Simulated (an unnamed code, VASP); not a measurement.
One calculation of RbCu, two programs

Contents of INCAR:

```
PREC     = Accurate       # precision mode
ENCUT    = 600            # plane-wave cutoff, eV
EDIFF    = 1E-7           # SCF threshold, eV
ISMEAR   = 0              # smearing method
SIGMA    = 0.1            # smearing width, eV
LREAL    = False          # projectors in reciprocal space
LASPH    = True           # aspherical terms in the spheres
NELM     = 120            # most SCF steps
ALGO     = Normal         # electronic algorithm
ISIF     = 3              # what is computed and relaxed
LWAVE    = False          # write WAVECAR
LCHARG   = False          # write CHGCAR
GGA      = PE             # functional
IBRION   = 2              # ionic algorithm
NSW      = 90             # ionic steps
EDIFFG   = -0.04          # ionic threshold
GGA_COMPAT= False        
NELMIN   = 4
```

Contents of KPOINTS:

```
regular mesh
0
Gamma
  6 6 6
```

File POSCAR:

```
RbCu
1.0
    3.7430009600      0.0000000000      0.0000000000
   -1.8715004800      3.2415339200      0.0000000000
    0.0000000000      0.0000000000      3.7058379800
Rb Cu
1 1
Direct
    0.3333333300      0.6666666700      0.5000000000
    0.0000000000      0.0000000000      0.0000000000
```

Input for the unnamed code:

```yaml
crystal:
  lattice:
    - [3.74300096, 0.0, 0.0]
    - [-1.87150048, 3.24153392, 0.0]
    - [0.0, 0.0, 3.70583798]
  atoms:
    - { symbol: Rb, position: [0.33333333, 0.66666667, 0.5] }
    - { symbol: Cu, position: [0.0, 0.0, 0.0] }
basis:
  ecutwfc: 420
kpoints:
  mp_grid: { grid: [6, 6, 6] }
hamiltonian:
  xc: pbe
scf:
  occupations: { method: gaussian, width: 0.1 }
  lower_state_search: "off"
output:
  forces: true
  stress: true
  eigenvalues: true
relax:
  adjacent_minimum: "off"
  f_tol: 0.04
  max_steps: 70
  cell: { stress_tol: 0.4 }
```

Change from the starting cell: species swapped into the MoP type (P-6m2, No. 187).

Alike in both runs: task relaxation of cell and atoms; functional PBE; k mesh 6 × 6 × 6; occupations gaussian, width 0.1 eV; no spin polarisation.

|  | VASP | unnamed code |
| --- | --- | --- |
| version | VASP 6.6.1 | unnamed code |
| potentials or method | VASP PAW PBE potentials, release 64 (Rb_sv, Cu) | scalar-relativistic, plane waves, PAW |
| plane-wave cutoff (eV) | 600 | 420 |
| valence electrons in the cell | 20 | 28 |

|  | VASP | unnamed code | unnamed code less VASP |
| --- | --- | --- | --- |
| gap on the k mesh at the Fermi level, each at its own relaxed structure (eV) | 0.83 | 0.78 | -0.042 |
| relaxed volume (Å³/atom) | 43.90 | 43.45 | -0.454 |
| relaxed length of the cell vector where the two differ most in proportion (Å) | 4.376 | 4.467 | +0.0914 |

VASP's potentials hold 20 valence electrons a cell and the unnamed code's 28, so a difference there can come from the potentials and not from the codes.

Noted on VASP's run: the volume moved by over 15 %.

Cost of the runs:

- unnamed code: 44 s of wall time on 1 thread of an Arm Neoverse V1, started by `dft run input.yaml --threads 1 --pin off --max-ram 2560MiB --backend cpu --events-out ev --progress --plain --runs-dir out`.

Each run was timed once on a host shared with other jobs, which can slow it. The unnamed code's time covers its whole relaxation, of 11 steps. The unnamed code was a development build. These times show the scale of the cost.
